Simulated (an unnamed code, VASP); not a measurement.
One calculation of BeS, two programs

The input INCAR:

```
SYSTEM = BeS
  PREC = Accurate
  ENCUT = 600
  EDIFF = 1E-7
  ISMEAR = 0
  SIGMA = 0.15
  LREAL = .FALSE.
  LASPH = .TRUE.
  NELM = 120
  ALGO = Normal
  ISIF = 3
  LWAVE = .FALSE.
  LCHARG = .FALSE.
  GGA = PE
  IBRION = 2
  NSW = 36
  EDIFFG = -0.08
  GGA_COMPAT = .FALSE.
  NELMIN = 4
```

File KPOINTS:

```
regular mesh
0
G
  5 5 5
  0 0 0
```

POSCAR

```
BeS
1.0
    3.0667859200      0.0000000000      0.0000000000
    0.0000000000      3.0667859200      0.0000000000
    0.0000000000      0.0000000000      3.0667859200
Be S
1 1
Direct
    0.0000000000      0.0000000000      0.0000000000
    0.5000000000      0.5000000000      0.5000000000
```

Input for the unnamed code:

```yaml
crystal:
  lattice:
    - [3.06678592, 0.0, 0.0]
    - [0.0, 3.06678592, 0.0]
    - [0.0, 0.0, 3.06678592]
  atoms:
    - { symbol: Be, position: [0.0, 0.0, 0.0] }
    - { symbol: S, position: [0.5, 0.5, 0.5] }
basis:
  ecutwfc: 420
kpoints:
  mp_grid: { grid: [5, 5, 5] }
hamiltonian:
  xc: pbe
scf:
  occupations: { method: gaussian, width: 0.15 }
  lower_state_search: "off"
output:
  forces: true
  stress: true
  eigenvalues: true
relax:
  adjacent_minimum: "off"
  f_tol: 0.08
  max_steps: 16
  cell: { stress_tol: 0.8 }
```

Change from the starting cell: species swapped into the CsBr type (Pm-3m, No. 221).

Alike in both runs: task relaxation of cell and atoms; functional PBE; k mesh 5 × 5 × 5; occupations gaussian, width 0.15 eV; no spin polarisation.

|  | VASP | unnamed code |
| --- | --- | --- |
| version | VASP 6.6.1 | unnamed code |
| potentials or method | VASP PAW PBE potentials, release 64 (Be, S), cutoff 600 eV | scalar-relativistic, plane waves, PAW |
| valence electrons in the cell | 8 | 8 |

|  | VASP | unnamed code | unnamed code less VASP |
| --- | --- | --- | --- |
| gap on the k mesh at the Fermi level, each at its own relaxed structure (eV) | none | none | - |
| relaxed volume (Å³/atom) | 12.16 | 12.07 | -0.096 |
| relaxed cell length with the largest relative difference (Å) | 2.897 | 2.890 | -0.0077 |

A gap of «none» marks a metal or a gap that the smearing closes.

The k mesh is coarse, so the values compare programs but aren't converged. Noted on VASP's run: the volume moved by over 15 %.

Time and hardware:

|  | unnamed code | VASP |
| --- | --- | --- |
| wall time | 2.2 s | not given |
| run on | 1 thread | 1 core |
| processor | AMD EPYC 7R43 (Zen 3) | Intel Xeon Platinum 8375C (Ice Lake) |
| launch command | `dft run input.yaml --threads 1 --pin off --max-ram 2560MiB --backend cpu --events-out ev --progress --plain --runs-dir out` | `mpirun -np 1 vasp_std > vasp.out` |

Each time is that of a single run on a shared host, so it is rough. The unnamed code's time covers its whole relaxation, of 4 steps. The unnamed code was a development build. These times show the scale of the cost.
